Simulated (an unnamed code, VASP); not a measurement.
## LiSi16 in VASP and in the unnamed code

File INCAR:

```
SYSTEM = LiSi16
PREC = Accurate ; ENCUT = 520
EDIFF = 1E-6 ; ISMEAR = -1
SIGMA = 0.02 ; LREAL = Auto
LASPH = .True. ; NELM = 150
ALGO = Normal ; ISIF = 2
LWAVE = .False. ; LCHARG = .False.
ISPIN = 2 ; MAGMOM = 0 0 0 0 0 0 0 0 0 0 0 0 0 0 0 0 1
LORBIT = 11 ; GGA = PE
IVDW = 12 ; IBRION = 2
NSW = 45 ; EDIFFG = -0.08
KPAR = 2
```

The input KPOINTS:

```
Automatic mesh
0
Gamma
  2 2 2
  0 0 0
```

The input POSCAR:

```
LiSi16
1.0
    0.0000000000      5.4300000000      5.4300000000
    5.4300000000      0.0000000000      5.4300000000
    5.4300000000      5.4300000000      0.0000000000
Si Li
16 1
Direct
    0.0000000000      0.0000000000      0.0000000000
    0.1250000000      0.1250000000      0.1250000000
    0.0000000000      0.0000000000      0.5000000000
    0.1250000000      0.1250000000      0.6250000000
    0.0000000000      0.5000000000      0.0000000000
    0.1250000000      0.6250000000      0.1250000000
    0.0000000000      0.5000000000      0.5000000000
    0.1250000000      0.6250000000      0.6250000000
    0.5000000000      0.0000000000      0.0000000000
    0.6250000000      0.1250000000      0.1250000000
    0.5000000000      0.0000000000      0.5000000000
    0.6250000000      0.1250000000      0.6250000000
    0.5000000000      0.5000000000      0.0000000000
    0.6250000000      0.6250000000      0.1250000000
    0.5000000000      0.5000000000      0.5000000000
    0.6250000000      0.6250000000      0.6250000000
    0.2546542000      0.7606008000      0.2432323000
```

Input for the unnamed code:

```yaml
crystal:
  lattice:
    - [0.0, 5.43, 5.43]
    - [5.43, 0.0, 5.43]
    - [5.43, 5.43, 0.0]
  atoms:
    - { symbol: Si, position: [0.0, 0.0, 0.0] }
    - { symbol: Si, position: [0.125, 0.125, 0.125] }
    - { symbol: Si, position: [0.0, 0.0, 0.5] }
    - { symbol: Si, position: [0.125, 0.125, 0.625] }
    - { symbol: Si, position: [0.0, 0.5, 0.0] }
    - { symbol: Si, position: [0.125, 0.625, 0.125] }
    - { symbol: Si, position: [0.0, 0.5, 0.5] }
    - { symbol: Si, position: [0.125, 0.625, 0.625] }
    - { symbol: Si, position: [0.5, 0.0, 0.0] }
    - { symbol: Si, position: [0.625, 0.125, 0.125] }
    - { symbol: Si, position: [0.5, 0.0, 0.5] }
    - { symbol: Si, position: [0.625, 0.125, 0.625] }
    - { symbol: Si, position: [0.5, 0.5, 0.0] }
    - { symbol: Si, position: [0.625, 0.625, 0.125] }
    - { symbol: Si, position: [0.5, 0.5, 0.5] }
    - { symbol: Si, position: [0.625, 0.625, 0.625] }
    - { symbol: Li, position: [0.2546542, 0.7606008, 0.2432323], spin: 1.0 }
magnetization:
  spin_polarized: true
basis:
  ecutwfc: 420.0
kpoints:
  mp_grid: { grid: [2, 2, 2] }
hamiltonian:
  xc: pbe
  dispersion: d3bj
  pseudopotentials: { kind: paw, paw: { folder: soft_1 } }
scf:
  occupations: { method: fermi_dirac, width: 0.02 }
  lower_state_search: "off"
relax:
  f_tol: 0.08
  max_steps: 25
  adjacent_minimum: "off"
```

Alike in both runs: task relaxation of the atoms; functional PBE; dispersion D3(BJ); k mesh 2 × 2 × 2; occupations fermi-dirac, width 0.02 eV; collinear spin.

```csv
,VASP,unnamed code
version,VASP 6.6.1,unnamed code
potentials or method,"VASP PAW PBE potentials, release 64 (Si, Li_sv)","scalar-relativistic, plane waves, PAW"
plane-wave cutoff (eV),520,420
valence electrons in the cell,67,67
```

```csv
,VASP,unnamed code,unnamed code less VASP
net moment per atom (μB),0.00,0.00,0.000
```

The unnamed code's warnings: seeded moment not kept.

The k mesh is coarse, so the values compare programs but aren't converged. Noted on VASP's run: the cutoff is under 1.25 times that of the potentials, so the pressure is a little rough.

How long it took:

|  | VASP | unnamed code |
| --- | --- | --- |
| wall time | not given | 55 s |
| run on | 4 cores (one MPI rank each) | 1 thread |
| processor | Intel Xeon Platinum 8488C (Sapphire Rapids) | Arm Neoverse V1 |
| launch command | `mpirun -np 4 vasp_std > vasp.out` | `dft run input.yaml --threads 1 --pin off --max-ram 3072MiB --backend cpu --events-out ev --progress --plain --runs-dir out` |

Each time is that of a single run on a host shared with other jobs, which can slow it. The unnamed code's time covers its whole relaxation, of 3 steps. The unnamed code was a development build.
